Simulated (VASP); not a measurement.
TiS2: single point with RPBE+D3(BJ)

The system is TiS2, a slab with vacuum.

```
Ti S
1.0
     3.30635    0.00000    0.00000
    -1.65317    2.86338    0.00000
     0.00000    0.00000   23.54341
Ti S
2 4
Direct
  0.00000 0.00000 0.25551
  0.66667 0.33333 0.52578
  0.33333 0.66667 0.31932
  0.33333 0.66667 0.19114
  0.33333 0.66667 0.59015
  0.33333 0.66667 0.46197
```

```json
{
  "Program": "VASP 6.6.1",
  "Task": "single point",
  "Functional": "RPBE",
  "Dispersion": "D3(BJ)",
  "Potentials or basis": "VASP PAW PBE potentials, release 64 (Ti_sv, S)",
  "Cutoff": "400 eV",
  "k mesh": "9 × 9 × 1",
  "Occupations": "gaussian, width 0.05 eV",
  "Spin": "no spin polarisation"
}
```

| Quantity | Value |
| --- | --- |
| Largest force | 0.577 eV/Å |
| Band gap on the k mesh | 0.50 eV (least direct gap 0.85 eV) |
| Dispersion energy per atom | -1.628 eV |

Forces in eV/Å, atoms in the order of the input:
```
Ti   0.000  0.000 -0.005
Ti   0.000  0.000  0.005
S    0.000  0.000 -0.493
S    0.000  0.000  0.577
S    0.000  0.000 -0.577
S    0.000  0.000  0.493
```

Levels at points of the mesh, in eV from the valence-band top:
| k point | band 20 | band 21 | band 22 | band 23 | band 24 | band 25 | band 26 | band 27 | band 28 | band 29 |
| --- | --- | --- | --- | --- | --- | --- | --- | --- | --- | --- |
| (0.00, 0.00, 0.00) | -0.45 | -0.45 | -0.43 | -0.43 | -0.29 | 1.46 | 1.84 | 3.04 | 3.04 | 3.09 |

It took 4.3 min on 1 thread of Intel Xeon 8259CL (shared host), peak memory 0.31 GiB.

Caveat: the PAW data sets were made with another functional, which shifts forces and pressure a little.
